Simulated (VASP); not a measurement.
# BaF2 (Fm-3m) in VASP: a series of runs

Runs on BaF2. Level: PBE. Tasks: single point.

Program: VASP 6.6.1. These are calculated values, not measurements. Logs are shortened: lines on timing, memory, paths and dates and some standing lists are left out, and cuts for length are marked.

### Step 1. The cell of the first run

The structure is cubic, space group Fm-3m (No. 225). The conventional cell has a = 6.248 Å, b = 6.248 Å, c = 6.248 Å, α = 90.00°, β = 90.00°, γ = 90.00°. Ba (site symmetry m-3m) has 8 F at 2.71 Å within 3.6 Å. F (site symmetry -43m) has 4 Ba at 2.71 Å and 6 F at 3.12 Å within 3.6 Å.

### Step 2. Single point, PBE

The input, INCAR:

```
SYSTEM = BaF2
ALGO = Normal
EDIFF = 1E-6
ENCUT = 600
GGA = PE
GGA_COMPAT = .False.
ISIF = 2
ISMEAR = -1
LASPH = .True.
LCHARG = .True.
LELF = .True.
LREAL = .False.
LVHAR = .True.
LWAVE = .False.
NBANDS = 19
NELM = 120
PREC = Accurate
SIGMA = 0.05
```

The input, KPOINTS:

```
k-points
0
Gamma
  8 8 8
  0 0 0
```

The input, POSCAR:

```
BaF2
1.0
    0.0000000000      3.1239454475      3.1239454475
    3.1239454475      0.0000000000      3.1239454475
    3.1239454475      3.1239454475      0.0000000000
Ba F
1 2
Direct
    0.0000000000      0.0000000000      0.0000000000
    0.7500000000      0.7500000000      0.7500000000
    0.2500000000      0.2500000000      0.2500000000
```

Potentials or basis: VASP PAW PBE potentials, release 64 (Ba_sv, F).

Run with:

```
cat potpaw_PBE.64/Ba_sv/POTCAR potpaw_PBE.64/F/POTCAR > POTCAR
mpirun -np 1 vasp_std > vasp.out
```

OUTCAR:

```text
SYSTEM = BaF2
   EDIFF = 1E-6
   ENCUT = 600
   GGA = PE
   ISIF = 2
   ISMEAR = -1
   LASPH = .True.
   LREAL = .False.
   NELM = 120
   PREC = Accurate

 ion  position               nearest neighbor table
   1  0.000  0.000  0.000-   2 2.71   2 2.71   2 2.71   3 2.71   3 2.71   3 2.71   3 2.71   2 2.71

   2  0.750  0.750  0.750-   1 2.71   1 2.71   1 2.71   1 2.71
   3  0.250  0.250  0.250-   1 2.71   1 2.71   1 2.71   1 2.71

  LATTYP: Found a face centered cubic cell.
 ALAT       =     6.2478908950

  Lattice vectors:

 A1 = (   0.0000000000,   3.1239454475,   3.1239454475)
 A2 = (   3.1239454475,   0.0000000000,   3.1239454475)
 A3 = (   3.1239454475,   3.1239454475,   0.0000000000)

Analysis of symmetry for initial positions (statically):
=====================================================================
 Subroutine PRICEL returns:
 Original cell was already a primitive cell.

 Routine SETGRP: Setting up the symmetry group for a
 face centered cubic supercell.

 Subroutine GETGRP returns: Found 48 space group operations
 (whereof 48 operations were pure point group operations)
 out of a pool of 48 trial point group operations.

The static configuration has the point symmetry O_h .

Analysis of symmetry for dynamics (positions and initial velocities):
=====================================================================
 Subroutine PRICEL returns:
 Original cell was already a primitive cell.

 Routine SETGRP: Setting up the symmetry group for a
 face centered cubic supercell.

 Subroutine GETGRP returns: Found 48 space group operations
 (whereof 48 operations were pure point group operations)
 out of a pool of 48 trial point group operations.

The dynamic configuration has the point symmetry O_h .

 Subroutine INISYM returns: Found 48 space group operations
 (whereof 48 operations are pure point group operations),
 and found     1 'primitive' translations

----------------------------------------------------------------------------------------

                                     Primitive cell

  volume of cell :      60.9734

  direct lattice vectors                    reciprocal lattice vectors
     0.000000000  3.123945448  3.123945448    -0.160054011  0.160054011  0.160054011
     3.123945448  0.000000000  3.123945448     0.160054011 -0.160054011  0.160054011
     3.123945448  3.123945448  0.000000000     0.160054011  0.160054011 -0.160054011

  length of vectors
     4.417926020  4.417926020  4.417926020     0.277221680  0.277221680  0.277221680

  position of ions in fractional coordinates (direct lattice)
     0.000000000  0.000000000  0.000000000
     0.750000000  0.750000000  0.750000000
     0.250000000  0.250000000  0.250000000

  ion indices of the primitive-cell ions
   primitive index   ion index
                 1           1
                 2           2
                 3           3

----------------------------------------------------------------------------------------

 KPOINTS: k-points

Automatic generation of k-mesh.
 Grid dimensions read from file:
 generate k-points for:    8    8    8

 Generating k-lattice:

  Cartesian coordinates                     Fractional coordinates (reciprocal lattice)
    -0.020006751  0.020006751  0.020006751     0.125000000  0.000000000  0.000000000
     0.020006751 -0.020006751  0.020006751     0.000000000  0.125000000  0.000000000
     0.020006751  0.020006751 -0.020006751     0.000000000  0.000000000  0.125000000

  Length of vectors
     0.034652710  0.034652710  0.034652710

  Shift w.r.t. Gamma in fractional coordinates (k-lattice)
     0.000000000  0.000000000  0.000000000

 Subroutine IBZKPT returns following result:
 ===========================================

 Found     29 irreducible k-points:

 Following reciprocal coordinates:
            Coordinates               Weight
  0.000000  0.000000  0.000000      1.000000
  0.125000  0.000000  0.000000      8.000000
  0.250000  0.000000  0.000000      8.000000
  0.375000  0.000000  0.000000      8.000000
  0.500000  0.000000  0.000000      4.000000
  0.125000  0.125000  0.000000      6.000000
[... 16 lines left out ...]
  0.500000  0.250000  0.125000     48.000000
 -0.375000  0.250000  0.125000     24.000000
 [... further k-points ...]
   k-points           NKPTS =     29   k-points in BZ     NKDIM =     29   number of bands    NBANDS=     19
   number of dos      NEDOS =    301   number of ions     NIONS =      3
   total plane-waves  NPLWV =  46656
   dimension x,y,z NGX =    36 NGY =   36 NGZ =   36
   dimension x,y,z NGXF=    72 NGYF=   72 NGZF=   72
   ions per type =               1   2
   NGX,Y,Z   is equivalent  to a cutoff of  13.55, 13.55, 13.55 a.u.
   NGXF,Y,Z  is equivalent  to a cutoff of  27.09, 27.09, 27.09 a.u.
 SYSTEM =  BaF2
   PREC   = accura    normal or accurate (medium, high low for compatibility)
   ISTART =      0    job   : 0-new  1-cont  2-samecut
   ICHARG =      2    charge: 1-file 2-atom 10-const
   ISPIN  =      1    spin polarized calculation?
   LNONCOLLINEAR =      F non collinear calculations
   LSORBIT =      F    spin-orbit coupling
   LASPH  =      T    aspherical Exc in radial PAW
   ENCUT  =  600.0 eV  44.10 Ry    6.64 a.u.   8.82  8.82  8.82*2*pi/ulx,y,z
   NELM   =    120;   NELMIN=  2; NELMDL= -5     # of ELM steps
   EDIFF  = 0.1E-05   stopping-criterion for ELM
   LREAL  =      F    real-space projection
   EDIFFG = 0.1E-04   stopping-criterion for IOM
   NSW    =      0    number of steps for IOM
   IBRION =     -1    ionic relax: 0-MD 1-quasi-New 2-CG
   NFREE  =      0    steps in history (QN), initial steepest desc. (CG)
   ISIF   =      2    stress and relaxation
   ISYM   =      2    0-nonsym 1-usesym 2-fastsym
   POTIM  = 0.5000    time-step for ionic-motion
   TEBEG  =    0.0;   TEEND  =   0.0 temperature during run
   PSTRESS=    0.0 pullay stress
   NELECT =      24.0000    total number of electrons
   NUPDOWN=      -1.0000    fix difference up-down
   EMIN   =  10.00;   EMAX   =-10.00  energy-range for DOS
   EFERMI =   0.00;   METHOD = LEGACY
   ISMEAR =    -1;   SIGMA  =   0.05  broadening in eV -4-tet -1-fermi 0-gaus
   EFERMI_NEDOS =   21; number of points for ismear=-14 and -15
   IALGO  =     38    algorithm
   IMIX   =      4    mixing-type and parameters
     AMIX     =   0.40;   BMIX     =  1.00
     AMIX_MAG =   1.60;   BMIX_MAG =  1.00
  volume/ion in A,a.u.               =      20.32       137.16
  Fermi-wavevector in a.u.,A,eV,Ry     =   1.199771  2.267239 19.584922  1.439451
  Thomas-Fermi vector in A             =   2.335625
   LORBIT       =      0    0 simple, 1 ext, 2 COOP (PROOUT), +10 PAW based schemes
   GGA     = PE    functional components
   LHFCALC =     F    Hartree Fock is set to
   AEXX    =    0.0000 exact exchange contribution
   IVDW    =     0    specifies the selected vdW correction
   LEPSILON=     F    determine dielectric tensor
   LRPA    =     F    only Hartree local field effects (RPA)
 non-spin polarized calculation
  energy-cutoff  :      600.00
  volume of cell :       60.97
 maximum number of plane-waves:      2085
   NGX = 17   NGY = 17   NGZ = 17

 number of electron      24.0000014 magnetization

 Free energy of the ion-electron system (eV)
  ---------------------------------------------------
  ext. energy  EPLUGINS =         0.00000000
  ---------------------------------------------------
  free energy    TOTEN  =       -17.12873267 eV

  energy without entropy =      -17.12873267  energy(sigma->0) =      -17.12873267

 E-fermi :  -1.0088     XC(G=0):  -8.5957

 val. band max:       -2.1654738089   @ k =  -0.2500   0.2500   0.0000
 cond. band min:       4.4991559243   @ k =   0.0000   0.0000   0.0000
 fundamental gap:      6.6646297332
 Fermi energy:        -1.0087927237

 k-point     1 :       0.0000    0.0000    0.0000
  band No.  band energies     occupation
      1     -25.3258      2.00000
      2     -21.0618      2.00000
      3     -21.0417      2.00000
      4     -10.1943      2.00000
      5     -10.1943      2.00000
      6     -10.1943      2.00000
[... 11 lines left out ...]
     18       9.0384      0.00000
     19      13.1264      0.00000

 k-point     2 :       0.1250    0.0000    0.0000
  band No.  band energies     occupation
      1     -25.3002      2.00000
      2     -21.0788      2.00000
      3     -21.0707      2.00000
      4     -10.2200      2.00000
      5     -10.2162      2.00000
      6     -10.2162      2.00000
[... 11 lines left out ...]
     18       9.0530      0.00000
     19      12.4585      0.00000

 k-point     3 :       0.2500    0.0000    0.0000
  band No.  band energies     occupation
      1     -25.2363      2.00000
      2     -21.1612      2.00000
      3     -21.1016      2.00000
      4     -10.2764      2.00000
      5     -10.2679      2.00000
      6     -10.2679      2.00000
[... 11 lines left out ...]
     18       9.1059      0.00000
     19      11.4405      0.00000

 k-point     4 :       0.3750    0.0000    0.0000
  band No.  band energies     occupation
      1     -25.1696      2.00000
      2     -21.2497      2.00000
      3     -21.1298      2.00000
      4     -10.3254      2.00000
      5     -10.3178      2.00000
      6     -10.3178      2.00000
[... 11 lines left out ...]
     18       9.1899      0.00000
     19      11.1813      0.00000

 k-point     5 :       0.5000    0.0000    0.0000
  band No.  band energies     occupation
      1     -25.1410      2.00000
      2     -21.2876      2.00000
      3     -21.1413      2.00000
      4     -10.3438      2.00000
      5     -10.3380      2.00000
      6     -10.3380      2.00000
[... 11 lines left out ...]
     18       9.2371      0.00000
     19      11.4792      0.00000
[... 334 lines left out ...]
      2     -21.3576      2.00000
      3     -21.1777      2.00000
      4     -10.5494      2.00000
      5     -10.5494      2.00000
      6     -10.0531      2.00000
[... 11 lines left out ...]
     18      10.5139      0.00000
     19      12.4497      0.00000

 k-point    22 :       0.3750    0.2500    0.1250
  band No.  band energies     occupation
      1     -25.1874      2.00000
      2     -21.2057      2.00000
      3     -21.1425      2.00000
      4     -10.3714      2.00000
      5     -10.3634      2.00000
      6     -10.1928      2.00000
[... 11 lines left out ...]
     18       9.4467      0.00000
     19      12.0397      0.00000

 k-point    23 :       0.5000    0.2500    0.1250
  band No.  band energies     occupation
      1     -25.1325      2.00000
      2     -21.2571      2.00000
      3     -21.1861      2.00000
      4     -10.4306      2.00000
      5     -10.3665      2.00000
      6     -10.2495      2.00000
[... 11 lines left out ...]
     18       9.9282      0.00000
     19      11.6805      0.00000

 k-point    24 :      -0.3750    0.2500    0.1250
  band No.  band energies     occupation
      1     -25.1092      2.00000
      2     -21.2784      2.00000
      3     -21.2049      2.00000
      4     -10.4544      2.00000
      5     -10.3209      2.00000
      6     -10.3193      2.00000
[... 11 lines left out ...]
     18      10.2533      0.00000
     19      11.5031      0.00000

 [... further k-points ...]
[... 5 lines left out ...]
  --------------------------------------------------------------------------------------
  -------------------------------------------------------------------------------------
  Total        0.3264027      0.3264027      0.3264027      0.0000000     -0.0000000     -0.0000000
  in kB        8.5767755      8.5767755      8.5767755      0.0000000     -0.0000000     -0.0000000
  external PRESSURE =       8.5767755 kB  Pullay stress =       0.0000000 kB

 VOLUME and BASIS-vectors are now :
 -----------------------------------------------------------------------------
  energy-cutoff  :      600.00
  volume of cell :       60.97
      direct lattice vectors                 reciprocal lattice vectors
     0.000000000  3.123945448  3.123945448    -0.160054011  0.160054011  0.160054011
     3.123945448  0.000000000  3.123945448     0.160054011 -0.160054011  0.160054011
     3.123945448  3.123945448  0.000000000     0.160054011  0.160054011 -0.160054011

 POSITION                                       TOTAL-FORCE (eV/Angst)
 -----------------------------------------------------------------------------------
      0.00000      0.00000      0.00000        -0.000000     -0.000000      0.000000
      4.68592      4.68592      4.68592        -0.000000     -0.000000     -0.000000
      1.56197      1.56197      1.56197         0.000000      0.000000      0.000000
 -----------------------------------------------------------------------------------
    total drift:                                0.000000      0.000000      0.000000

  FREE ENERGIE OF THE ION-ELECTRON SYSTEM (eV)
  ---------------------------------------------------
  free  energy   TOTEN  =       -17.1287326684 eV

  energy  without entropy=      -17.1287326683  energy(sigma->0) =      -17.12873267
```

Wall time 68 s (1 thread of Intel Xeon 8259CL, shared host); peak memory 0.22 GiB.

Results:

```yaml
Free_energy: -17.1287 eV
Pressure: 0.9 GPa
Band_gap_on_the_k_mesh: 6.66 eV (least direct gap 6.73 eV)
```

Levels at points of the mesh, in eV from the valence-band top:
```csv
k point,band 9,band 10,band 11,band 12,band 13,band 14,band 15,band 16
"(0.00, 0.00, 0.00)",-1.42,-0.07,-0.07,-0.07,6.66,9.10,9.10,11.20
"(0.50, 0.00, 0.00)",-0.64,-0.35,-0.17,-0.17,8.97,9.08,9.08,9.70
"(0.50, 0.50, 0.00)",-0.34,-0.33,-0.33,-0.10,7.20,8.88,10.52,11.76
```

Caveat: spin-orbit coupling is left out, which moves the levels of the heavy elements.

### Step 3. Single point, PBE

This run uses another cell than the first one, of 20.64 Å³/atom.

The input, INCAR:

```
  PREC = Accurate
  ENCUT = 600
  EDIFF = 1E-6
  ISMEAR = -1
  SIGMA = 0.05
  LREAL = False
  LASPH = True
  NELM = 120
  ALGO = Normal
  ISIF = 2
  LWAVE = False
  LCHARG = False
  GGA = PE
  NBANDS = 19
  GGA_COMPAT = False
```

The input, KPOINTS:

```
regular mesh
0
Gamma
  8 8 8
```

The input, POSCAR:

```
BaF2
1.0
    0.0000000000      3.1400175799      3.1400175799
    3.1400175799      0.0000000000      3.1400175799
    3.1400175799      3.1400175799      0.0000000000
Ba F
1 2
Direct
    0.0000000000      0.0000000000      0.0000000000
    0.7500000000      0.7500000000      0.7500000000
    0.2500000000      0.2500000000      0.2500000000
```

Potentials or basis: VASP PAW PBE potentials, release 64 (Ba_sv, F).

Run with:

```
cat potpaw_PBE.64/Ba_sv/POTCAR potpaw_PBE.64/F/POTCAR > POTCAR
mpirun -np 1 vasp_std > vasp.out
```

Wall time 65 s (1 thread of Intel Xeon 8259CL, shared host); peak memory 0.22 GiB.

Results (log left out):

```
Free energy            : -17.1329 eV
Pressure               : 0.0 GPa
Band gap on the k mesh : 6.60 eV (least direct gap 6.66 eV)
```

Levels at points of the mesh, in eV from the valence-band top:
```
           k point  band 8  band 9  band 10  band 11  band 12  band 13  band 14  band 15  band 16  band 17
(0.00, 0.00, 0.00)   -1.38   -1.38    -0.06    -0.06    -0.06     6.60     9.04     9.04    11.08    11.08
(0.50, 0.00, 0.00)   -1.00   -0.62    -0.34    -0.17    -0.17     8.87     9.02     9.02     9.63    11.29
(0.50, 0.50, 0.00)   -0.35   -0.35    -0.31    -0.31    -0.09     7.17     8.81    10.43    11.64    11.64
```

Caveat: spin-orbit coupling is left out, which moves the levels of the heavy elements.
